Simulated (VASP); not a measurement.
W3C: single point with PBEsol

The system is W3C, a slab with vacuum.

```xyz
4
Lattice="2.7318 0.0000 0.0000 -0.9106 2.5755 0.0000 0.0000 0.0000 21.3159" Properties=species:S:1:pos:R:3 pbc="T T T"
W     0.9106    1.2878    4.0000
W     0.0000    0.0000    6.1580
W     0.9106    1.2878    8.3159
C     0.9106    1.2878   10.4559
```

```yaml
Program: VASP 6.6.1
Task: single point
Functional: PBEsol
Potentials_or_basis: VASP PAW PBE potentials, release 64 (W_sv, C)
Cutoff: 520 eV
k_mesh: 10 × 10 × 1
Occupations: gaussian, width 0.1 eV
Spin: no spin polarisation
Dipole_correction: yes
Further_INCAR_settings: ALGO = Normal; EDIFF = 1e-06; NBANDS = 31
```

```yaml
Largest_force: 3.297 eV/Å
Band_gap_on_the_k_mesh: zero (bands 23 and 24 overlap by 1.58 eV)
```

Forces in eV/Å, atoms in the order of the input:
```
W    0.000  0.000  0.307
W    0.000  0.000 -1.363
W    0.000  0.000  3.297
C    0.000  0.000 -2.241
```

Levels at points of the mesh, in eV from the Fermi level:
```csv
k point,band 20,band 21,band 22,band 23,band 24,band 25,band 26,band 27
"(0.00, 0.00, 0.00)",-1.41,-1.31,-0.83,-0.73,0.58,1.54,1.70,1.91
"(0.50, 0.00, 0.00)",-1.88,-1.72,0.21,0.61,1.43,1.82,2.18,2.26
"(0.50, 0.50, 0.00)",-1.98,-0.69,-0.34,1.01,1.19,1.32,2.30,3.07
```

Wall time 7.2 min on 1 thread of Intel Xeon 8259CL, with other jobs on the host, peak memory 0.31 GiB.

Caveat: the PAW data sets were made with another functional, which shifts forces and pressure a little; spin-orbit coupling is left out, which moves the levels of the heavy elements.
